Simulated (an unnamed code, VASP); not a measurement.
# One calculation of SiC, two programs

INCAR

```
ALGO = Normal
DIPOL = 0.5 0.5 0.398
EDIFF = 1E-6
ENCUT = 520
GGA = PE
GGA_COMPAT = False
IDIPOL = 3
ISIF = 2
ISMEAR = 0
IVDW = 13
LASPH = True
LCHARG = False
LDIPOL = True
LREAL = False
LWAVE = False
NBANDS = 11
NELM = 120
NELMDL = -8
PREC = Accurate
SIGMA = 0.04
```

KPOINTS

```
k-points
0
Gamma
  12 12 1
```

The input POSCAR:

```
SiC
1.0
    3.1606253733      0.0000000000      0.0000000000
   -1.5803126867      2.7371818651      0.0000000000
    0.0000000000      0.0000000000     18.2000000000
Si C
1 1
Direct
    0.3333333333      0.6666666667      0.3978250084
    0.6666666667      0.3333333333      0.3974727860
```

Input for the unnamed code:

```yaml
crystal:
  lattice:
    - [3.1606253733, 0.0, 0.0]
    - [-1.5803126867, 2.7371818651, 0.0]
    - [0.0, 0.0, 18.2]
  atoms:
    - { symbol: Si, position: [0.3333333333, 0.6666666667, 0.3978250084] }
    - { symbol: C, position: [0.6666666667, 0.3333333333, 0.397472786] }
basis:
  ecutwfc: 420
kpoints:
  mp_grid: { grid: [12, 12, 1] }
hamiltonian:
  xc: pbe
  dispersion: d4
  pseudopotentials: { kind: paw, paw: { folder: soft_1 } }
scf:
  occupations: { method: gaussian, width: 0.04 }
  n_extra_bands: 6
  max_iter: 160
output:
  forces: true
  eigenvalues: true
  write_density: true
  write_potential: true
  elf: true
  volumetric_format: npy
efield:
  axis: 3
  dipole_correction: true
```

Alike in both runs: task single point; functional PBE; dispersion D4; k mesh 12 × 12 × 1; occupations gaussian, width 0.04 eV; no spin polarisation.

```csv
,VASP,unnamed code
version,VASP 6.6.1,unnamed code
potentials or method,"VASP PAW PBE potentials, release 64 (Si, C), cutoff 520 eV","scalar-relativistic, plane waves, PAW"
valence electrons in the cell,8,8
```

|  | VASP | unnamed code | unnamed code less VASP |
| --- | --- | --- | --- |
| gap on the k mesh at the Fermi level (eV) | 2.36 | 2.36 | +0.008 |
| least direct gap on the mesh (eV) | 2.36 | 2.36 | +0.008 |
| rms of the force components (eV/Å) | 0.022 | 0.022 | -0.0001 |

Atom by atom the forces differ by 0.000 eV/Å (rms over components). The unnamed code's warnings: xc potential rough in thin density.

Cost of the runs:

- unnamed code: 2.9 s of wall time on 2 threads of an Intel Xeon Platinum 8259CL (Skylake/Cascade Lake), started by `dft run input.yaml --threads 2 --pin off --max-ram 5120MiB --backend cpu --events-out ev --progress --plain --runs-dir out`.

Each time is that of a single run on a host shared with other jobs, which can slow it. A time includes anything else that the run computed. The unnamed code was a development build.
